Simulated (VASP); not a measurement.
# GaN: single point with r2SCAN

Crystal: GaN.

```
Ga N
1.0
     3.41884    0.00000    0.00000
    -1.70942    2.96080    0.00000
     0.00000    0.00000    4.50142
Ga N
2 2
Direct
  0.33333 0.66667 0.25000
  0.66667 0.33333 0.75000
  0.66667 0.33333 0.25000
  0.33333 0.66667 0.75000
```

This cell differs from its parent crystal: epitaxial xy strain +3.6%.

* Program: VASP 6.6.1
* Task: single point
* Functional: r2SCAN
* Potentials or basis: VASP PAW PBE potentials, release 64 (Ga_d, N)
* Cutoff: 520 eV
* k mesh: 12 × 12 × 6
* Occupations: gaussian, width 0.01 eV
* Spin: no spin polarisation

```json
{"Pressure": "-6.6 GPa", "Band gap on the k mesh": "1.79 eV"}
```

Stress tensor (GPa, compression positive):
```
-10.10   0.00   0.00
  0.00 -10.10   0.00
  0.00   0.00   0.54
```

Levels at points of the mesh, in eV from the valence-band top:
| k point | band 14 | band 15 | band 16 | band 17 | band 18 | band 19 | band 20 | band 21 | band 22 | band 23 |
| --- | --- | --- | --- | --- | --- | --- | --- | --- | --- | --- |
| (0.00, 0.00, 0.00) | -2.31 | -2.31 | -0.70 | -0.70 | 0.00 | 1.79 | 1.84 | 8.35 | 8.35 | 10.90 |
| (0.50, 0.00, 0.00) | -5.20 | -4.11 | -4.09 | -2.14 | -1.61 | 3.30 | 5.62 | 8.08 | 8.56 | 11.01 |
| (0.00, 0.00, 0.50) | -3.35 | -1.48 | -1.48 | -1.48 | -1.48 | 4.27 | 4.27 | 8.72 | 8.72 | 8.72 |
| (0.50, 0.00, 0.50) | -7.31 | -2.94 | -2.94 | -0.89 | -0.89 | 5.04 | 5.04 | 7.69 | 7.69 | 9.92 |

It took 2.9 min on 1 thread of Intel(R) Xeon(R) 6975P-C (Granite Rapids), with other jobs on the host, peak memory 0.22 GiB.

Caveat: the cell differs from its parent crystal (epitaxial xy strain +3.6%); the stress differs along the axes, from -10 to 1 GPa; the PAW data sets were made with another functional, which shifts forces and pressure a little. A k mesh can miss the band edges.
